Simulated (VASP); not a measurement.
# GaN (P6_3mc) in VASP: single point with PBE

Aim: the single point of GaN with PBE.

Program: VASP 6.6.1. These are calculated values, not measurements. Logs are shortened: lines on timing, memory, paths and dates and some standing lists are left out, and cuts for length are marked.

## 1. The cell of the first run

It takes space group P6_3mc (No. 186, hexagonal). Conventional cell: a = 3.189 Å, b = 3.189 Å, c = 5.192 Å, α = 90.00°, β = 90.00°, γ = 120.00°. Ga (site symmetry 3m) has 4 N at 1.95 to 1.96 Å within 2.6 Å. Within 2.6 Å of N (site symmetry 3m) lie 4 Ga at 1.95 to 1.96 Å.

## 2. Single point, PBE

Contents of INCAR:

```
SYSTEM = GaN
ALGO = Normal
EDIFF = 1E-6
ENCUT = 600
GGA = PE
GGA_COMPAT = .FALSE.
ISIF = 2
ISMEAR = 0
LASPH = .TRUE.
LCHARG = .TRUE.
LELF = .TRUE.
LREAL = .FALSE.
LVHAR = .TRUE.
LWAVE = .FALSE.
NBANDS = 26
NELM = 120
PREC = Accurate
SIGMA = 0.1
```

Contents of KPOINTS:

```
k-points
0
G
  6 6 4
  0 0 0
```

Contents of POSCAR:

```
GaN
1.0
    3.1889304035      0.0000000000      0.0000000000
   -1.5944652018      2.7616947404      0.0000000000
    0.0000000000      0.0000000000      5.1923572500
Ga N
2 2
Direct
    0.6666666700      0.3333333300      0.4990837100
    0.3333333300      0.6666666700      0.9990837100
    0.6666666700      0.3333333300      0.8759162900
    0.3333333300      0.6666666700      0.3759162900
```

Potentials or basis: VASP PAW PBE potentials, release 64 (Ga_d, N).

Run with:

```bash
$ cat potpaw_PBE.64/Ga_d/POTCAR potpaw_PBE.64/N/POTCAR > POTCAR
$ mpirun -np 1 vasp_std > vasp.out
```

OUTCAR:

```text
SYSTEM = GaN
   EDIFF = 1E-6
   ENCUT = 600
   GGA = PE
   ISIF = 2
   ISMEAR = 0
   LASPH = .TRUE.
   LREAL = .FALSE.
   NELM = 120
   PREC = Accurate

 ion  position               nearest neighbor table
   1  0.667  0.333  0.499-   4 1.95   4 1.95   4 1.95   3 1.96
   2  0.333  0.667  0.999-   3 1.95   3 1.95   3 1.95   4 1.96
   3  0.667  0.333  0.876-   2 1.95   2 1.95   2 1.95   1 1.96
   4  0.333  0.667  0.376-   1 1.95   1 1.95   1 1.95   2 1.96

  LATTYP: Found a hexagonal cell.
 ALAT       =     3.1889304035
 C/A-ratio  =     1.6282441424

  Lattice vectors:

 A1 = (   3.1889304035,   0.0000000000,   0.0000000000)
 A2 = (  -1.5944652018,   2.7616947404,   0.0000000000)
 A3 = (   0.0000000000,   0.0000000000,   5.1923572500)

Analysis of symmetry for initial positions (statically):
=====================================================================
 Subroutine PRICEL returns:
 Original cell was already a primitive cell.

 Routine SETGRP: Setting up the symmetry group for a
 hexagonal supercell.

 Subroutine GETGRP returns: Found 12 space group operations
 (whereof  6 operations were pure point group operations)
 out of a pool of 24 trial point group operations.

The static configuration has the point symmetry C_3v.
 The point group associated with its full space group is C_6v.

Analysis of symmetry for dynamics (positions and initial velocities):
=====================================================================
 Subroutine PRICEL returns:
 Original cell was already a primitive cell.

 Routine SETGRP: Setting up the symmetry group for a
 hexagonal supercell.

 Subroutine GETGRP returns: Found 12 space group operations
 (whereof  6 operations were pure point group operations)
 out of a pool of 24 trial point group operations.

The dynamic configuration has the point symmetry C_3v.
 The point group associated with its full space group is C_6v.

 Subroutine INISYM returns: Found 12 space group operations
 (whereof  6 operations are pure point group operations),
 and found     1 'primitive' translations

----------------------------------------------------------------------------------------

                                     Primitive cell

  volume of cell :      45.7283

  direct lattice vectors                    reciprocal lattice vectors
     3.188930404  0.000000000  0.000000000     0.313584768  0.181048250  0.000000000
    -1.594465202  2.761694740  0.000000000     0.000000000  0.362096500  0.000000000
     0.000000000  0.000000000  5.192357250     0.000000000  0.000000000  0.192590754

  length of vectors
     3.188930404  3.188930404  5.192357250     0.362096500  0.362096500  0.192590754

  position of ions in fractional coordinates (direct lattice)
     0.666666670  0.333333330  0.499083710
     0.333333330  0.666666670  0.999083710
     0.666666670  0.333333330  0.875916290
     0.333333330  0.666666670  0.375916290

  ion indices of the primitive-cell ions
   primitive index   ion index
                 1           1
                 2           2
                 3           3
                 4           4

----------------------------------------------------------------------------------------

 KPOINTS: k-points

Automatic generation of k-mesh.
 Grid dimensions read from file:
 generate k-points for:    6    6    4

 Generating k-lattice:

  Cartesian coordinates                     Fractional coordinates (reciprocal lattice)
     0.052264128  0.030174708  0.000000000     0.166666667  0.000000000  0.000000000
     0.000000000  0.060349417  0.000000000     0.000000000  0.166666667  0.000000000
     0.000000000  0.000000000  0.048147689     0.000000000  0.000000000  0.250000000

  Length of vectors
     0.060349417  0.060349417  0.048147689

  Shift w.r.t. Gamma in fractional coordinates (k-lattice)
     0.000000000  0.000000000  0.000000000

 Subroutine IBZKPT returns following result:
 ===========================================

 Found     21 irreducible k-points:

 Following reciprocal coordinates:
            Coordinates               Weight
  0.000000  0.000000  0.000000      1.000000
  0.166667 -0.000000  0.000000      6.000000
  0.333333  0.000000  0.000000      6.000000
  0.500000 -0.000000  0.000000      3.000000
  0.166667  0.166667  0.000000      6.000000
  0.333333  0.166667  0.000000     12.000000
[... 13 lines left out ...]
  0.333333  0.166667  0.500000     12.000000
  0.333333  0.333333  0.500000      2.000000
   k-points           NKPTS =     21   k-points in BZ     NKDIM =     21   number of bands    NBANDS=     26
   number of dos      NEDOS =    301   number of ions     NIONS =      4
   total plane-waves  NPLWV =  32928
   dimension x,y,z NGX =    28 NGY =   28 NGZ =   42
   dimension x,y,z NGXF=    56 NGYF=   56 NGZF=   84
   ions per type =               2   2
   NGX,Y,Z   is equivalent  to a cutoff of  14.60, 14.60, 13.45 a.u.
   NGXF,Y,Z  is equivalent  to a cutoff of  29.19, 29.19, 26.89 a.u.
 SYSTEM =  GaN
   PREC   = accura    normal or accurate (medium, high low for compatibility)
   ISTART =      0    job   : 0-new  1-cont  2-samecut
   ICHARG =      2    charge: 1-file 2-atom 10-const
   ISPIN  =      1    spin polarized calculation?
   LNONCOLLINEAR =      F non collinear calculations
   LSORBIT =      F    spin-orbit coupling
   LASPH  =      T    aspherical Exc in radial PAW
   ENCUT  =  600.0 eV  44.10 Ry    6.64 a.u.   6.37  6.37 10.37*2*pi/ulx,y,z
   NELM   =    120;   NELMIN=  2; NELMDL= -5     # of ELM steps
   EDIFF  = 0.1E-05   stopping-criterion for ELM
   LREAL  =      F    real-space projection
   EDIFFG = 0.1E-04   stopping-criterion for IOM
   NSW    =      0    number of steps for IOM
   IBRION =     -1    ionic relax: 0-MD 1-quasi-New 2-CG
   NFREE  =      0    steps in history (QN), initial steepest desc. (CG)
   ISIF   =      2    stress and relaxation
   ISYM   =      2    0-nonsym 1-usesym 2-fastsym
   POTIM  = 0.5000    time-step for ionic-motion
   TEBEG  =    0.0;   TEEND  =   0.0 temperature during run
   PSTRESS=    0.0 pullay stress
   NELECT =      36.0000    total number of electrons
   NUPDOWN=      -1.0000    fix difference up-down
   EMIN   =  10.00;   EMAX   =-10.00  energy-range for DOS
   EFERMI =   0.00;   METHOD = LEGACY
   ISMEAR =     0;   SIGMA  =   0.10  broadening in eV -4-tet -1-fermi 0-gaus
   EFERMI_NEDOS =   21; number of points for ismear=-14 and -15
   IALGO  =     38    algorithm
   IMIX   =      4    mixing-type and parameters
     AMIX     =   0.40;   BMIX     =  1.00
     AMIX_MAG =   1.60;   BMIX_MAG =  1.00
  volume/ion in A,a.u.               =      11.43        77.15
  Fermi-wavevector in a.u.,A,eV,Ry     =   1.511636  2.856578 31.089905  2.285044
  Thomas-Fermi vector in A             =   2.621667
   LORBIT       =      0    0 simple, 1 ext, 2 COOP (PROOUT), +10 PAW based schemes
   GGA     = PE    functional components
   LHFCALC =     F    Hartree Fock is set to
   AEXX    =    0.0000 exact exchange contribution
   IVDW    =     0    specifies the selected vdW correction
   LEPSILON=     F    determine dielectric tensor
   LRPA    =     F    only Hartree local field effects (RPA)
 non-spin polarized calculation
 Gauss-broadening in eV      SIGMA  =   0.10
  energy-cutoff  :      600.00
  volume of cell :       45.73
 maximum number of plane-waves:      1550
 NGX is ok and might be reduce to    28

 number of electron      35.9999997 magnetization

 Free energy of the ion-electron system (eV)
  ---------------------------------------------------
  ext. energy  EPLUGINS =         0.00000000
  ---------------------------------------------------
  free energy    TOTEN  =       -24.30452970 eV

  energy without entropy =      -24.30452970  energy(sigma->0) =      -24.30452970

 E-fermi :   5.7583     XC(G=0): -11.6641

 val. band max:        5.3103764584   @ k =   0.0000   0.0000   0.0000
 cond. band min:       7.2164986523   @ k =   0.0000   0.0000   0.0000
 fundamental gap:      1.9061221939
 Fermi energy:         5.7582691138

 k-point     1 :       0.0000    0.0000    0.0000
  band No.  band energies     occupation
      1     -10.6616      2.00000
      2      -9.7445      2.00000
      3      -8.1287      2.00000
      4      -8.1136      2.00000
      5      -8.1136      2.00000
      6      -8.0525      2.00000
[... 18 lines left out ...]
     25      17.0055      0.00000
     26      17.0055      0.00000

 k-point     2 :       0.1667   -0.0000    0.0000
  band No.  band energies     occupation
      1     -10.4070      2.00000
      2      -9.6829      2.00000
      3      -8.0987      2.00000
      4      -8.0790      2.00000
      5      -8.0342      2.00000
      6      -8.0040      2.00000
[... 18 lines left out ...]
     25      16.6786      0.00000
     26      17.5218      0.00000

 k-point     3 :       0.3333    0.0000    0.0000
  band No.  band energies     occupation
      1      -9.9383      2.00000
      2      -9.5996      2.00000
      3      -8.0611      2.00000
      4      -8.0423      2.00000
      5      -7.9604      2.00000
      6      -7.9017      2.00000
[... 18 lines left out ...]
     25      16.9123      0.00000
     26      18.5407      0.00000

 k-point     4 :       0.5000   -0.0000    0.0000
  band No.  band energies     occupation
      1      -9.7545      2.00000
      2      -9.5773      2.00000
      3      -8.0643      2.00000
      4      -8.0399      2.00000
      5      -7.9432      2.00000
      6      -7.9019      2.00000
[... 18 lines left out ...]
     25      17.7467      0.00000
     26      18.6125      0.00000

 k-point     5 :       0.1667    0.1667    0.0000
  band No.  band energies     occupation
      1     -10.0447      2.00000
      2      -9.6158      2.00000
      3      -8.0663      2.00000
      4      -8.0428      2.00000
      5      -7.9760      2.00000
      6      -7.9512      2.00000
[... 18 lines left out ...]
     25      16.3393      0.00000
     26      18.6145      0.00000

 k-point     6 :       0.3333    0.1667    0.0000
  band No.  band energies     occupation
      1      -9.7438      2.00000
      2      -9.5821      2.00000
      3      -8.0864      2.00000
      4      -8.0042      2.00000
      5      -7.9151      2.00000
      6      -7.9012      2.00000
[... 340 lines left out ...]
 k-point    18 :       0.5000   -0.0000    0.5000
  band No.  band energies     occupation
      1      -9.6145      2.00000
      2      -9.6145      2.00000
      3      -8.0657      2.00000
      4      -8.0657      2.00000
      5      -7.9427      2.00000
      6      -7.9427      2.00000
[... 18 lines left out ...]
     25      17.5335      0.00000
     26      17.5335      0.00000

 k-point    19 :       0.1667    0.1667    0.5000
  band No.  band energies     occupation
      1      -9.7467      2.00000
      2      -9.7467      2.00000
      3      -8.0283      2.00000
      4      -8.0283      2.00000
      5      -8.0028      2.00000
      6      -8.0028      2.00000
[... 18 lines left out ...]
     25      17.0640      0.00000
     26      17.0640      0.00000

 k-point    20 :       0.3333    0.1667    0.5000
  band No.  band energies     occupation
      1      -9.6098      2.00000
      2      -9.6098      2.00000
      3      -8.0306      2.00000
      4      -8.0306      2.00000
      5      -7.9626      2.00000
      6      -7.9626      2.00000
[... 18 lines left out ...]
     25      17.7330      0.00000
     26      17.7330      0.00000

 k-point    21 :       0.3333    0.3333    0.5000
  band No.  band energies     occupation
      1      -9.5724      2.00000
      2      -9.5724      2.00000
      3      -7.9941      2.00000
      4      -7.9941      2.00000
      5      -7.9782      2.00000
      6      -7.9782      2.00000
[... 18 lines left out ...]
     25      19.3104      0.00000
     26      19.3136      0.00000

------------------------ aborting loop because EDIFF is reached ----------------------------------------

  FORCE on cell =-STRESS in cart. coord.  units (eV):
  Direction    XX          YY          ZZ          XY          YZ          ZX
  --------------------------------------------------------------------------------------
  -------------------------------------------------------------------------------------
  Total        1.4443601      1.4443601      1.4677379     -0.0000000     -0.0000000      0.0000000
  in kB       50.6058577     50.6058577     51.4249419     -0.0000000     -0.0000000      0.0000000
  external PRESSURE =      50.8788858 kB  Pullay stress =       0.0000000 kB

 VOLUME and BASIS-vectors are now :
 -----------------------------------------------------------------------------
  energy-cutoff  :      600.00
  volume of cell :       45.73
      direct lattice vectors                 reciprocal lattice vectors
     3.188930404  0.000000000  0.000000000     0.313584768  0.181048250  0.000000000
    -1.594465202  2.761694740  0.000000000     0.000000000  0.362096500  0.000000000
     0.000000000  0.000000000  5.192357250     0.000000000  0.000000000  0.192590754

 POSITION                                       TOTAL-FORCE (eV/Angst)
 -----------------------------------------------------------------------------------
      1.59447      0.92056      2.59142         0.000000     -0.000000      0.005726
     -0.00000      1.84113      5.18760        -0.000000      0.000000      0.005726
      1.59447      0.92056      4.54807         0.000000     -0.000000     -0.005726
     -0.00000      1.84113      1.95189        -0.000000      0.000000     -0.005726
 -----------------------------------------------------------------------------------
    total drift:                               -0.000010      0.000006     -0.000497

  FREE ENERGIE OF THE ION-ELECTRON SYSTEM (eV)
  ---------------------------------------------------
  free  energy   TOTEN  =       -24.3045296988 eV

  energy  without entropy=      -24.3045296988  energy(sigma->0) =      -24.30452970
```

It took 36 s on 1 thread of AMD EPYC 7R43 (Zen 3), shared host; peak memory 0.15 GiB.

Results:

| Item | Value |
| --- | --- |
| Free energy | -24.3045 eV |
| Pressure | 5.1 GPa |
| Largest force | 0.006 eV/Å |
| Band gap on the k mesh | 1.91 eV |

Forces on the atoms (eV/Å):
```
Ga   0.000  0.000  0.006
Ga   0.000  0.000  0.006
N    0.000  0.000 -0.006
N    0.000  0.000 -0.006
```

Stress tensor (GPa, compression positive):
```
5.06 0.00 0.00
0.00 5.06 0.00
0.00 0.00 5.14
```

Caveat: the cell stands under pressure.
